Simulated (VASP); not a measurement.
Here is a VASP 6.6.1 calculation.

INCAR

```
  PREC = Accurate
  ENCUT = 600
  EDIFF = 1E-6
  ISMEAR = 0
  SIGMA = 0.1
  LREAL = F
  LASPH = T
  NELM = 100
  ALGO = Fast
  ISIF = 3
  LWAVE = F
  LCHARG = F
  GGA = PS
  IBRION = 2
  NSW = 80
  EDIFFG = -0.01
```

The input KPOINTS:

```
regular mesh
0
Gamma
  18 18 8
```

The input POSCAR:

```
Zr
1.0
    3.1859744037      0.0000000000      0.0000000000
   -1.5929872019      2.7591347694      0.0000000000
    0.0000000000      0.0000000000      5.1069026752
Zr
2
Direct
    0.3333333333      0.6666666667      0.2500000000
    0.6666666667      0.3333333333      0.7500000000
```

Potentials or basis: VASP PAW PBE potentials, release 64 (Zr_sv).

The run is started by

```bash
$ cat potpaw_PBE.64/Zr_sv/POTCAR > POTCAR
$ mpirun -np 1 vasp_std > vasp.out
```

(1) What does it give for the relaxed volume?

(2) What does it give for the band gap on the k mesh?

Results:

(1) 22.49 Å³/atom.

(2) zero (bands 12 and 13 overlap by 1.20 eV).

Caveat: the PAW data sets were made with another functional, which shifts forces and pressure a little.

Timing: the PBEsol cell relaxation behind this (2 atoms in its input) took 3 min on one MPI rank of Intel Xeon 6975P-C (Granite Rapids). The host was shared, so the time is rough.
